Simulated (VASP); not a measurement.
Here is a VASP 6.6.1 calculation.

The input INCAR:

```
PREC = Accurate
ENCUT = 520
EDIFF = 1E-6
ISMEAR = 0
SIGMA = 0.0107
LREAL = False
LASPH = True
NELM = 100
ALGO = Normal
ISIF = 2
LWAVE = False
LCHARG = False
GGA = PE
NBANDS = 63
```

The input KPOINTS:

```
regular mesh
0
Gamma
  5 5 2
```

Contents of POSCAR:

```
Ba2AgBiS
1.0
    4.2089850000      0.0000000000      0.0000000000
    2.1044920000     -7.2668840000      0.0000000000
    0.0000000000      0.0000000000     -9.3528280000
Ba Bi Ag S
4 2 2 2
Direct
    0.3437800000      0.3124400000      0.4378500000
    0.6562200000      0.6875600000      0.9378500000
    0.6562200000      0.6875600000      0.5621500000
    0.3437800000      0.3124400000      0.0621500000
    0.2915200000      0.4169600000      0.7500000000
    0.7084800000      0.5830400000      0.2500000000
    0.0000000000      0.0000000000      0.5000000000
    0.0000000000      0.0000000000      0.0000000000
    0.9190300000      0.1619400000      0.7500000000
    0.0809700000      0.8380600000      0.2500000000
```

Potentials or basis: VASP PAW PBE potentials, release 64 (Ba_sv, Bi_d, Ag, S).

The run is started by

```sh
$ cat potpaw_PBE.64/Ba_sv/POTCAR potpaw_PBE.64/Bi_d/POTCAR potpaw_PBE.64/Ag/POTCAR potpaw_PBE.64/S/POTCAR > POTCAR
$ mpirun -np 1 vasp_std > vasp.out
```

**Question.** Estimate the pressure.

**Answer.** 13.6 GPa.

**Question.** Estimate the band gap on the k mesh.

**Answer.** Zero (bands 52 and 53 overlap by 0.19 eV).

**Question.** What does it give for the largest force?

**Answer.** 1.805 eV/Å.

Forces on the atoms (eV/Å):
```
Ba   0.000  1.566  0.896
Ba   0.000 -1.566  0.896
Ba   0.000 -1.566 -0.896
Ba   0.000  1.566 -0.896
Bi   0.000 -1.256  0.000
Bi   0.000  1.256  0.000
Ag   0.000  0.000  0.000
Ag   0.000  0.000  0.000
S    0.000  1.668  0.000
S    0.000 -1.668  0.000
```

Caveat: the cell stands under pressure; spin-orbit coupling is left out, which moves the levels of the heavy elements; forces of over 1 eV/Å act on the atoms, so gaps and moduli don't describe the material at rest.

Timing: the PBE single point behind this (10 atoms in its input) needed 6.3 min of wall time on one MPI rank of Intel Xeon (Emerald Rapids). The host was shared with other jobs.
